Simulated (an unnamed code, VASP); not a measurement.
Given: the input of a run of VASP 6.6.1 on SnSe.

File INCAR:

```
  PREC = Accurate
  ENCUT = 520
  EDIFF = 1E-6
  ISMEAR = -1
  SIGMA = 0.05
  LREAL = F
  LASPH = T
  NELM = 60
  ALGO = Normal
  ISIF = 2
  LWAVE = F
  LCHARG = F
  GGA = PS
  NBANDS = 50
```

Contents of KPOINTS:

```
Automatic mesh
0
Gamma
  3 6 6
```

The input POSCAR:

```
SnSe
1.0
   11.4200000000      0.0000000000      0.0000000000
    0.0000000000      4.1900000000      0.0000000000
    0.0000000000      0.0000000000      4.4600000000
Sn Se
4 4
Direct
    0.8770000000      0.7500000000      0.9090000000
    0.6230000000      0.2500000000      0.4090000000
    0.3770000000      0.7500000000      0.5910000000
    0.1230000000      0.2500000000      0.0910000000
    0.6430000000      0.7500000000      0.9840000000
    0.8570000000      0.2500000000      0.4840000000
    0.1430000000      0.7500000000      0.5160000000
    0.3570000000      0.2500000000      0.0160000000
```

Potentials or basis: VASP PAW PBE potentials, release 64 (Sn_d, Se).

The run is started by

```bash
$ cat potpaw_PBE.64/Sn_d/POTCAR potpaw_PBE.64/Se/POTCAR > POTCAR
$ mpirun -np 1 vasp_std > vasp.out
```

Question: Set up the same calculation for the unnamed code. Potentials there: unnamed-code PAW.

Answer: As run (the cutoff follows the program's own potentials):

File input.yaml:

```yaml
crystal:
  lattice:
    - [11.42, 0.0, 0.0]
    - [0.0, 4.19, 0.0]
    - [0.0, 0.0, 4.46]
  atoms:
    - { symbol: Sn, position: [0.877, 0.75, 0.909] }
    - { symbol: Sn, position: [0.623, 0.25, 0.409] }
    - { symbol: Sn, position: [0.377, 0.75, 0.591] }
    - { symbol: Sn, position: [0.123, 0.25, 0.091] }
    - { symbol: Se, position: [0.643, 0.75, 0.984] }
    - { symbol: Se, position: [0.857, 0.25, 0.484] }
    - { symbol: Se, position: [0.143, 0.75, 0.516] }
    - { symbol: Se, position: [0.357, 0.25, 0.016] }
hamiltonian:
  xc: pbesol
  pseudopotentials: { kind: paw }
kpoints:
  mp_grid: { grid: [3, 6, 6] }
scf:
  occupations: { method: fermi_dirac, width: 0.05 }
output:
  forces: true
  stress: true
  eigenvalues: true
```

Potentials or basis: unnamed-code PAW.

Run with:

```sh
$ dft run input.yaml --threads 2 --pin off --max-ram 5120MiB --backend cpu --events-out ev --progress --plain --runs-dir out
```

Both were run:

|  | VASP | unnamed code | unnamed code less VASP |
| --- | --- | --- | --- |
| gap on the k mesh at the Fermi level (eV) | 0.48 | 0.48 | +0.005 |
| least direct gap on the mesh (eV) | 0.66 | 0.67 | +0.008 |
| pressure (GPa) | -0.5 | -0.6 | -0.06 |
| traceless stress, the component that is largest in VASP (GPa) | 1.78 | 1.75 | -0.026 |
| rms of the force components (eV/Å) | 0.136 | 0.129 | -0.0069 |

VASP's potentials were made for PBE, not for PBEsol. Atom by atom the forces differ by 0.010 eV/Å (rms over components). The functional is the same, so the differences come from potentials, cutoffs and numerics. VASP's potentials hold 80 valence electrons a cell and the unnamed code's 120, so a difference there can come from the potentials and not from the codes.

Noted on the unnamed code's run: odd divisions of the mesh miss points on the zone boundary, where band edges often lie, so the gap on the mesh can be too wide.

Time and hardware:

- unnamed code: 46 s of wall time on 2 threads of an Intel Xeon at 2.5 GHz (Skylake/Cascade Lake), started by `dft run input.yaml --threads 2 --pin off --max-ram 5120MiB --backend cpu --events-out ev --progress --plain --runs-dir out`.

Each run was timed once on a host shared with other jobs, which can slow it. A run may also have computed things that aren't shown. The unnamed code was a development build. These times show the scale of the cost.
